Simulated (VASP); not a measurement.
Runs of VASP 6.6.1 on MgS. The structure is cubic, space group F-43m (No. 216). The conventional cell has a = 5.652 Å, b = 5.652 Å, c = 5.652 Å, α = 90.00°, β = 90.00°, γ = 90.00°. Within 3.2 Å of Mg (site symmetry -43m) lie 4 S at 2.45 Å. S (site symmetry -43m) has 4 Mg at 2.45 Å within 3.2 Å. 

```csv
task,level,cell,cutoff (eV),smearing,gap on the mesh (eV),pressure (GPa)
single point,r2SCAN,as given,660,gaussian 0.02 eV,4.16,(b)
relaxation of cell and atoms,PBEsol,relaxed,600,gaussian 0.01 eV,3.33,0.0
single point,PBEsol,as given,600,gaussian 0.01 eV,(a),-0.1
relaxation of cell and atoms,PBEsol,relaxed to 1 GPa,600,gaussian 0.01 eV,3.41,1.0
```

Alike in all rows: potentials or basis VASP PAW PBE potentials, release 64 (Mg, S); no spin polarisation; k mesh 8 × 8 × 8.

Problem. Estimate the missing entries.

Solution. (a) 3.32; (b) 0.1.

Caveats: the PAW data sets were made with another functional, which shifts forces and pressure a little; the cell is relaxed towards a set pressure, so the run minimises the enthalpy, not the energy (at least some runs).

A k mesh can miss the band edges.

Wall times with 2 atoms in the input: PBEsol single point, 15 s; PBEsol cell relaxation (2 runs), 18 to 35 s each; r2SCAN single point, 71 s. They ran on one MPI rank of Intel Xeon 8481C. Launch command: `mpirun -np 1 vasp_std > vasp.out`. This isn't a like-for-like benchmark. The hosts were shared, so the times are rough.
